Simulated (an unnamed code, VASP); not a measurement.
# AlGa3N4 in VASP and in the unnamed code

File INCAR:

```
PREC     = Accurate       # precision mode
ENCUT    = 520            # plane-wave cutoff, eV
EDIFF    = 1E-6           # SCF threshold, eV
ISMEAR   = 0              # smearing method
SIGMA    = 0.05           # smearing width, eV
LREAL    = False          # projectors in reciprocal space
LASPH    = True           # aspherical terms in the spheres
NELM     = 60             # most SCF steps
ALGO     = Normal         # electronic algorithm
ISIF     = 2              # what is computed and relaxed
LWAVE    = False          # write WAVECAR
LCHARG   = True           # write CHGCAR
LELF     = True           # ELF
LVHAR    = True         
NBANDS   = 41             # bands
```

File KPOINTS:

```
Automatic mesh
0
Gamma
  6 6 6
```

File POSCAR:

```
AlGa3N4
1.0
    4.4267521656      0.0000000000      0.0000000000
    0.0000000000      4.4267521656      0.0000000000
    0.0000000000      0.0000000000      4.4267521656
Al Ga N
1 3 4
Direct
    0.0000000000      0.0000000000      0.0000000000
    0.5000000000      0.5000000000      0.0000000000
    0.5000000000      0.0000000000      0.5000000000
    0.0000000000      0.5000000000      0.5000000000
    0.7548078379      0.7548078379      0.2451921621
    0.7548078379      0.2451921621      0.7548078379
    0.2451921621      0.7548078379      0.7548078379
    0.2451921621      0.2451921621      0.2451921621
```

Input for the unnamed code:

```yaml
crystal:
  lattice:
    - [4.4267521656, 0.0, 0.0]
    - [0.0, 4.4267521656, 0.0]
    - [0.0, 0.0, 4.4267521656]
  atoms:
    - { symbol: Al, position: [0.0, 0.0, 0.0] }
    - { symbol: Ga, position: [0.5, 0.5, 0.0] }
    - { symbol: Ga, position: [0.5, 0.0, 0.5] }
    - { symbol: Ga, position: [0.0, 0.5, 0.5] }
    - { symbol: "N", position: [0.7548078379, 0.7548078379, 0.2451921621] }
    - { symbol: "N", position: [0.7548078379, 0.2451921621, 0.7548078379] }
    - { symbol: "N", position: [0.2451921621, 0.7548078379, 0.7548078379] }
    - { symbol: "N", position: [0.2451921621, 0.2451921621, 0.2451921621] }
basis:
  ecutwfc: 520.0
kpoints:
  mp_grid: { grid: [6, 6, 6] }
hamiltonian:
  xc: lda
  pseudopotentials: { kind: paw, paw: { folder: soft_1 } }
scf:
  occupations: { method: gaussian, width: 0.05 }
output:
  forces: true
  stress: true
  eigenvalues: true
```

Alike in both runs: task single point; functional LDA; k mesh 6 × 6 × 6; occupations gaussian, width 0.05 eV; no spin polarisation.

|  | VASP | unnamed code |
| --- | --- | --- |
| version | VASP 6.6.1 | unnamed code |
| potentials or method | VASP PAW LDA potentials, release 64 (Al, Ga_d, N), cutoff 520 eV | scalar-relativistic, plane waves, PAW |
| valence electrons in the cell | 62 | 62 |

The unnamed code gave:

- gap on the k mesh at the Fermi level (eV): 2.56
- least direct gap on the mesh (eV): 2.56
- pressure (GPa): 0.0
- rms of the force components (eV/Å): 0.001

Problem. Estimate VASP's values.

Solution. gap on the k mesh at the Fermi level (eV): 2.57; least direct gap on the mesh (eV): 2.57; pressure (GPa): 1.1; rms of the force components (eV/Å): 0.013.

LDA's correlation is that of Perdew and Zunger in VASP and of Perdew and Wang (1992) in the unnamed code. Atom by atom the forces differ by 0.012 eV/Å (rms over components).

Cost of the runs:

|  | VASP | unnamed code |
| --- | --- | --- |
| wall time | not given | 4.3 s |
| run on | 1 core | 2 threads |
| processor | Intel Xeon 6975P-C (Granite Rapids) | Arm Neoverse V2 |
| launch command | `mpirun -np 1 vasp_std > vasp.out` | `dft run input.yaml --threads 2 --pin off --max-ram 4096MiB --backend cpu --events-out ev --progress --plain --runs-dir out` |

Each time is that of a single run on a shared host, so it is rough. A time includes anything else that the run computed. The unnamed code was a development build.
